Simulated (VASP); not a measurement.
# Al3Co2Ni (P4/mmm) in VASP: relaxation of cell and atoms with PBE

Aim: the relaxation of cell and atoms of Al3Co2Ni with PBE.

All numbers are computed with VASP 6.6.1; they aren't measurements. Logs are shortened: lines on timing, memory, paths and dates and some standing lists are left out, and cuts for length are marked.

### Step 1. The cell of the first run

Symmetry: P4/mmm, No. 123, tetragonal system. Conventional cell: a = 2.843 Å, b = 2.843 Å, c = 8.744 Å, α = 90.00°, β = 90.00°, γ = 90.00°. Al (site symmetry 4mm) has 4 Co at 2.47 Å and 4 Ni at 2.50 Å and 6 Al at 2.84 to 2.97 Å within 3.3 Å. Within 3.3 Å of Al (site symmetry 4/mmm) lie 8 Co at 2.48 Å and 6 Al at 2.84 to 2.89 Å. Within 3.3 Å of Co (site symmetry 4mm) lie 8 Al at 2.47 to 2.48 Å and 5 Co at 2.84 to 2.90 Å and 1 Ni at 2.92 Å. Within 3.3 Å of Ni (site symmetry 4/mmm) lie 8 Al at 2.50 Å and 4 Ni at 2.84 Å and 2 Co at 2.92 Å.

### Step 2. Relaxation of cell and atoms, PBE

The input, INCAR:

```
SYSTEM = Al3Co2Ni
PREC = Accurate ; ENCUT = 600
EDIFF = 1E-7 ; ISMEAR = -1
SIGMA = 0.15 ; LREAL = .FALSE.
LASPH = .TRUE. ; NELM = 60
ALGO = Fast ; ISIF = 3
LWAVE = .FALSE. ; LCHARG = .FALSE.
GGA = PE ; IBRION = 2
NSW = 80 ; EDIFFG = -0.001
```

The input, KPOINTS:

```
Automatic mesh
0
G
  14 14 4
  0 0 0
```

The input, POSCAR:

```
Al3Co2Ni
1.0
    2.8434379307      0.0000000000      0.0000000000
    0.0000000000      2.8434379307      0.0000000000
    0.0000000000      0.0000000000      8.7440011645
Al Co Ni
3 2 1
Direct
    0.0000000000      0.0000000000      0.3300859670
    0.0000000000      0.0000000000      0.6699140330
    0.0000000000      0.0000000000      0.0000000000
    0.5000000000      0.5000000000      0.8340892017
    0.5000000000      0.5000000000      0.1659107983
    0.5000000000      0.5000000000      0.5000000000
```

Potentials or basis: VASP PAW PBE potentials, release 64 (Al, Co, Ni).

Command:

```bash
> cat potpaw_PBE.64/Al/POTCAR potpaw_PBE.64/Co/POTCAR potpaw_PBE.64/Ni/POTCAR > POTCAR
> mpirun -np 1 vasp_std > vasp.out
```

OUTCAR:

```text
SYSTEM = Al3Co2Ni
   PREC = Accurate
   ENCUT = 600
   EDIFF = 1E-7
   ISMEAR = -1
   LREAL = .FALSE.
   LASPH = .TRUE.
   NELM = 60
   ISIF = 3
   GGA = PE
   IBRION = 2
   NSW = 80
   EDIFFG = -0.001

 ion  position               nearest neighbor table
   1  0.000  0.000  0.330-   5 2.47   5 2.47   5 2.47   5 2.47   6 2.50   6 2.50   6 2.50   6 2.50
                             3 2.89   2 2.97
   2  0.000  0.000  0.670-   4 2.47   4 2.47   4 2.47   4 2.47   6 2.50   6 2.50   6 2.50   6 2.50
                             3 2.89   1 2.97
   3  0.000  0.000  0.000-   4 2.48   5 2.48   4 2.48   5 2.48   4 2.48   5 2.48   4 2.48   5 2.48
                             1 2.89   2 2.89
   4  0.500  0.500  0.834-   2 2.47   2 2.47   2 2.47   2 2.47   3 2.48   3 2.48   3 2.48   3 2.48
                             5 2.90   6 2.92
   5  0.500  0.500  0.166-   1 2.47   1 2.47   1 2.47   1 2.47   3 2.48   3 2.48   3 2.48   3 2.48
                             4 2.90   6 2.92
   6  0.500  0.500  0.500-   1 2.50   2 2.50   1 2.50   2 2.50   1 2.50   2 2.50   1 2.50   2 2.50
                             4 2.92   5 2.92

  LATTYP: Found a simple tetragonal cell.
 ALAT       =     2.8434379307
 C/A-ratio  =     3.0751510592

  Lattice vectors:

 A1 = (   2.8434379307,   0.0000000000,   0.0000000000)
 A2 = (   0.0000000000,   2.8434379307,   0.0000000000)
 A3 = (   0.0000000000,   0.0000000000,   8.7440011645)

Analysis of symmetry for initial positions (statically):
=====================================================================
 Subroutine PRICEL returns:
 Original cell was already a primitive cell.

 Routine SETGRP: Setting up the symmetry group for a
 simple tetragonal supercell.

 Subroutine GETGRP returns: Found 16 space group operations
 (whereof 16 operations were pure point group operations)
 out of a pool of 16 trial point group operations.

The static configuration has the point symmetry D_4h.

Analysis of symmetry for dynamics (positions and initial velocities):
=====================================================================
 Subroutine PRICEL returns:
 Original cell was already a primitive cell.

 Routine SETGRP: Setting up the symmetry group for a
 simple tetragonal supercell.

 Subroutine GETGRP returns: Found 16 space group operations
 (whereof 16 operations were pure point group operations)
 out of a pool of 16 trial point group operations.

The dynamic configuration has the point symmetry D_4h.

 Subroutine INISYM returns: Found 16 space group operations
 (whereof 16 operations are pure point group operations),
 and found     1 'primitive' translations

----------------------------------------------------------------------------------------

                                     Primitive cell

  volume of cell :      70.6965

  direct lattice vectors                    reciprocal lattice vectors
     2.843437931  0.000000000  0.000000000     0.351686945  0.000000000  0.000000000
     0.000000000  2.843437931  0.000000000     0.000000000  0.351686945  0.000000000
     0.000000000  0.000000000  8.744001165     0.000000000  0.000000000  0.114364120

  length of vectors
     2.843437931  2.843437931  8.744001165     0.351686945  0.351686945  0.114364120

  position of ions in fractional coordinates (direct lattice)
     0.000000000  0.000000000  0.330085967
     0.000000000  0.000000000  0.669914033
     0.000000000  0.000000000  0.000000000
     0.500000000  0.500000000  0.834089202
     0.500000000  0.500000000  0.165910798
     0.500000000  0.500000000  0.500000000

  ion indices of the primitive-cell ions
   primitive index   ion index
                 1           1
                 2           2
                 3           3
                 4           4
                 5           5
                 6           6

----------------------------------------------------------------------------------------

 KPOINTS: Automatic mesh

Automatic generation of k-mesh.
 Grid dimensions read from file:
 generate k-points for:   14   14    4

 Generating k-lattice:

  Cartesian coordinates                     Fractional coordinates (reciprocal lattice)
     0.025120496  0.000000000  0.000000000     0.071428571  0.000000000  0.000000000
     0.000000000  0.025120496  0.000000000     0.000000000  0.071428571  0.000000000
     0.000000000  0.000000000  0.028591030     0.000000000  0.000000000  0.250000000

  Length of vectors
     0.025120496  0.025120496  0.028591030

  Shift w.r.t. Gamma in fractional coordinates (k-lattice)
     0.000000000  0.000000000  0.000000000

 Subroutine IBZKPT returns following result:
 ===========================================

 Found    108 irreducible k-points:

 Following reciprocal coordinates:
            Coordinates               Weight
  0.000000  0.000000  0.000000      1.000000
  0.071429  0.000000  0.000000      4.000000
  0.142857  0.000000  0.000000      4.000000
  0.214286  0.000000  0.000000      4.000000
  0.285714  0.000000  0.000000      4.000000
  0.357143  0.000000  0.000000      4.000000
[... 16 lines left out ...]
  0.285714  0.214286  0.000000      8.000000
  0.357143  0.214286  0.000000      8.000000
 [... further k-points ...]
   k-points           NKPTS =    108   k-points in BZ     NKDIM =    108   number of bands    NBANDS=     22
   number of dos      NEDOS =    301   number of ions     NIONS =      6
   total plane-waves  NPLWV =  40320
   dimension x,y,z NGX =    24 NGY =   24 NGZ =   70
   dimension x,y,z NGXF=    48 NGYF=   48 NGZF=  140
   ions per type =               3   2   1
   NGX,Y,Z   is equivalent  to a cutoff of  14.03, 14.03, 13.31 a.u.
   NGXF,Y,Z  is equivalent  to a cutoff of  28.06, 28.06, 26.62 a.u.
 SYSTEM =  Al3Co2Ni
   PREC   = accura    normal or accurate (medium, high low for compatibility)
   ISTART =      0    job   : 0-new  1-cont  2-samecut
   ICHARG =      2    charge: 1-file 2-atom 10-const
   ISPIN  =      1    spin polarized calculation?
   LNONCOLLINEAR =      F non collinear calculations
   LSORBIT =      F    spin-orbit coupling
   LASPH  =      T    aspherical Exc in radial PAW
   ENCUT  =  600.0 eV  44.10 Ry    6.64 a.u.   5.68  5.68 17.46*2*pi/ulx,y,z
   NELM   =     60;   NELMIN=  2; NELMDL= -5     # of ELM steps
   EDIFF  = 0.1E-06   stopping-criterion for ELM
   LREAL  =      F    real-space projection
   EDIFFG = -.1E-02   stopping-criterion for IOM
   NSW    =     80    number of steps for IOM
   IBRION =      2    ionic relax: 0-MD 1-quasi-New 2-CG
   NFREE  =      1    steps in history (QN), initial steepest desc. (CG)
   ISIF   =      3    stress and relaxation
   ISYM   =      2    0-nonsym 1-usesym 2-fastsym
   POTIM  = 0.5000    time-step for ionic-motion
   TEBEG  =    0.0;   TEEND  =   0.0 temperature during run
   PSTRESS=    0.0 pullay stress
   NELECT =      37.0000    total number of electrons
   NUPDOWN=      -1.0000    fix difference up-down
   EMIN   =  10.00;   EMAX   =-10.00  energy-range for DOS
   EFERMI =   0.00;   METHOD = LEGACY
   ISMEAR =    -1;   SIGMA  =   0.15  broadening in eV -4-tet -1-fermi 0-gaus
   EFERMI_NEDOS =   21; number of points for ismear=-14 and -15
   IALGO  =     68    algorithm
   IMIX   =      4    mixing-type and parameters
     AMIX     =   0.40;   BMIX     =  1.00
     AMIX_MAG =   1.60;   BMIX_MAG =  1.00
  volume/ion in A,a.u.               =      11.78        79.51
  Fermi-wavevector in a.u.,A,eV,Ry     =   1.319298  2.493111 23.681575  1.740547
  Thomas-Fermi vector in A             =   2.449206
   LORBIT       =      0    0 simple, 1 ext, 2 COOP (PROOUT), +10 PAW based schemes
   GGA     = PE    functional components
   LHFCALC =     F    Hartree Fock is set to
   AEXX    =    0.0000 exact exchange contribution
   IVDW    =     0    specifies the selected vdW correction
   LEPSILON=     F    determine dielectric tensor
   LRPA    =     F    only Hartree local field effects (RPA)
 conjugate gradient relaxation of ions
 non-spin polarized calculation
 RMM-DIIS sequential band-by-band and
  energy-cutoff  :      600.00
  volume of cell :       70.70
 maximum number of plane-waves:      2396
 NGX is ok and might be reduce to    24
   NGX = 11   NGY = 11   NGZ = 35

--------------------------------------- Ionic step        1  -------------------------------------------

 number of electron      36.9999989 magnetization

 Free energy of the ion-electron system (eV)
  ---------------------------------------------------
  ext. energy  EPLUGINS =         0.00000000
  ---------------------------------------------------
  free energy    TOTEN  =       -34.57144842 eV

  energy without entropy =      -34.32744860  energy(sigma->0) =      -34.44944851

------------------------ aborting loop because EDIFF is reached ----------------------------------------

  FORCE on cell =-STRESS in cart. coord.  units (eV):
  Direction    XX          YY          ZZ          XY          YZ          ZX
  --------------------------------------------------------------------------------------
  -------------------------------------------------------------------------------------
  Total        0.3233173      0.3233173     -0.2917716      0.0000000      0.0000000     -0.0000000
  in kB        7.3272634      7.3272634     -6.6123506      0.0000000      0.0000000     -0.0000000
  external PRESSURE =       2.6807254 kB  Pullay stress =       0.0000000 kB
[... 101 lines left out ...]
  FREE ENERGIE OF THE ION-ELECTRON SYSTEM (eV)
  ---------------------------------------------------
  free  energy   TOTEN  =       -34.5741700417 eV

  energy  without entropy=      -34.3244847536  energy(sigma->0) =      -34.44932740

[... ionic steps 4 to 14 ...]

--------------------------------------- Ionic step       15  -------------------------------------------

 number of electron      36.9999999 magnetization

------------------------ aborting loop because EDIFF is reached ----------------------------------------

  FORCE on cell =-STRESS in cart. coord.  units (eV):
  Direction    XX          YY          ZZ          XY          YZ          ZX
  --------------------------------------------------------------------------------------
  -------------------------------------------------------------------------------------
  Total       -0.0133693     -0.0133693     -0.0113933      0.0000000      0.0000000      0.0000000
  in kB       -0.3025255     -0.3025255     -0.2578116      0.0000000      0.0000000      0.0000000
  external PRESSURE =      -0.2876209 kB  Pullay stress =       0.0000000 kB
[... 65 lines left out ...]
  energy  without entropy=      -34.3254243802  energy(sigma->0) =      -34.45083499

--------------------------------------- Ionic step       17  -------------------------------------------

 number of electron      36.9999999 magnetization

 Free energy of the ion-electron system (eV)
  ---------------------------------------------------
  ext. energy  EPLUGINS =         0.00000000
  ---------------------------------------------------
  free energy    TOTEN  =       -34.57624694 eV

  energy without entropy =      -34.32543395  energy(sigma->0) =      -34.45084045

 E-fermi :  10.2474     XC(G=0): -12.1516

 val. band max:       10.2462396515   @ k =   0.5000   0.0000   0.2500
 cond. band min:      10.2481977981   @ k =   0.0714   0.0714   0.2500
 fundamental gap:      0.0019581465
 Fermi energy:        10.2474473901

 k-point     1 :       0.0000    0.0000    0.0000
  band No.  band energies     occupation
      1      -0.7644      2.00000
      2       1.2438      2.00000
      3       1.2494      2.00000
      4       5.9968      2.00000
      5       6.0355      2.00000
      6       7.1242      2.00000
[... 574 lines left out ...]
      6       6.9385      2.00000
[... 14 lines left out ...]
     21      11.5329      0.00038
     22      13.2234      0.00000

 [... further k-points ...]

------------------------ aborting loop because EDIFF is reached ----------------------------------------

  FORCE on cell =-STRESS in cart. coord.  units (eV):
  Direction    XX          YY          ZZ          XY          YZ          ZX
  --------------------------------------------------------------------------------------
  -------------------------------------------------------------------------------------
  Total       -0.0044045     -0.0044045     -0.0036802      0.0000000     -0.0000000      0.0000000
  in kB       -0.0996772     -0.0996772     -0.0832866      0.0000000     -0.0000000      0.0000000
  external PRESSURE =      -0.0942137 kB  Pullay stress =       0.0000000 kB
[... 21 lines left out ...]
  FREE ENERGIE OF THE ION-ELECTRON SYSTEM (eV)
  ---------------------------------------------------
  free  energy   TOTEN  =       -34.5762469429 eV

  energy  without entropy=      -34.3254339549  energy(sigma->0) =      -34.45084045

 reached required accuracy - stopping structural energy minimisation
```

It took 50 min on 1 thread of Oxide Virtual Turin-like, shared host; peak memory 0.34 GiB.

What came out:

| Property | Result |
| --- | --- |
| Free energy | -34.5762 eV |
| Relaxed volume | 11.80 Å³/atom |
| Relaxed cell | a = 2.866 Å, b = 2.866 Å, c = 8.622 Å, α = 90.00°, β = 90.00°, γ = 90.00° |
| Space group after relaxing (to 0.1 Å) | P4/mmm (No. 123) |
| Energy gained by relaxing | 0.8 meV/atom |
| Ionic steps | 17 |
| Pressure after relaxing | 0.0 GPa |
| Band gap on the k mesh | zero (an odd number of electrons rules out a gap without spin polarisation) |

The path:
```tsv
step	energy change (eV)	largest force (eV/Å)	pressure (GPa)	volume (Å³)
1	0.0000	0.0538	0.27	70.70
2	-0.0020	0.0149	-0.24	70.90
3	-0.0027	0.0196	-0.67	71.08
4	-0.0039	0.0404	-0.18	70.90
5	-0.0043	0.0548	0.10	70.78
6	-0.0043	0.0581	0.19	70.75
7	-0.0046	0.0426	0.08	70.78
8	-0.0047	0.0217	-0.03	70.82
9	-0.0048	0.0129	-0.01	70.80
10	-0.0048	0.0078	0.02	70.79
11	-0.0048	0.0086	0.13	70.76
12	-0.0048	0.0082	0.07	70.77
13	-0.0048	0.0025	-0.07	70.82
14	-0.0048	0.0045	0.01	70.80
15	-0.0048	0.0023	-0.03	70.80
16	-0.0048	0.0036	-0.01	70.80
17	-0.0048	0.0002	-0.01	70.80
```

Final structure:
```
Al Co Ni
1.0
     2.86553    0.00000    0.00000
     0.00000    2.86553    0.00000
     0.00000    0.00000    8.62188
Al Co Ni
3 2 1
Direct
  0.00000 0.00000 0.33004
  0.00000 0.00000 0.66996
  0.00000 0.00000 0.00000
  0.50000 0.50000 0.83346
  0.50000 0.50000 0.16654
  0.50000 0.50000 0.50000
```

Caveat: the run has no spin polarisation. Spin polarisation is off, so any magnetic state and its effect on volume and gap are missing.
